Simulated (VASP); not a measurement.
Here is a VASP 6.6.1 calculation.

The input POSCAR:

```
Cd
1.0
   14.0000000000      0.0000000000      0.0000000000
    0.0000000000     14.4000000000      0.0000000000
    0.0000000000      0.0000000000     14.8000000000
Cd
1
Direct
    0.5000000000      0.5000000000      0.5000000000
```

The input INCAR.step1:

```
  PREC = Accurate
  ENCUT = 520
  EDIFF = 1E-5
  ISMEAR = -1
  SIGMA = 0.01
  LREAL = F
  LASPH = T
  NELM = 150
  ALGO = Normal
  ISIF = 2
  LWAVE = T
  LCHARG = F
  ISPIN = 2
  MAGMOM = 0.01
  LORBIT = 11
  GGA = PE
  ISYM = 0
  NBANDS = 16
```

The input INCAR.step2:

```
  PREC = Accurate
  ENCUT = 520
  EDIFF = 1E-6
  ISMEAR = -1
  SIGMA = 0.01
  LREAL = F
  LASPH = T
  NELM = 150
  ALGO = Normal
  ISIF = 2
  LWAVE = F
  LCHARG = F
  ISPIN = 2
  MAGMOM = 0.01
  LORBIT = 11
  GGA = PE
  LHFCALC = T
  HFSCREEN = 0.2079
  PRECFOCK = Normal
  ISTART = 1
  ISYM = 0
  NBANDS = 16
```

KPOINTS

```
Automatic mesh
0
Gamma
  1 1 1
```

Potentials or basis: VASP PAW PBE potentials, release 64 (Cd).

Run with:

```sh
$ cat potpaw_PBE.64/Cd/POTCAR > POTCAR
$ cp INCAR.step1 INCAR
$ mpirun -np 1 vasp_gam > vasp.out
$ cp INCAR.step2 INCAR
$ mpirun -np 1 vasp_gam > vasp.out
```

Task: What does it give for the band gap on the k mesh?

Result: 5.00 eV.

Task: Estimate the pressure.

Result: 0.0 GPa.

Task: Predict the net moment.

Result: 0.00 μB per cell.

Caveat: the PAW data sets were made with another functional, which shifts forces and pressure a little.

Cost: the HSE06 single point behind this took 5.7 min of wall time on one MPI rank of AMD EPYC 9R45 (Zen 5). The host was shared with other jobs.
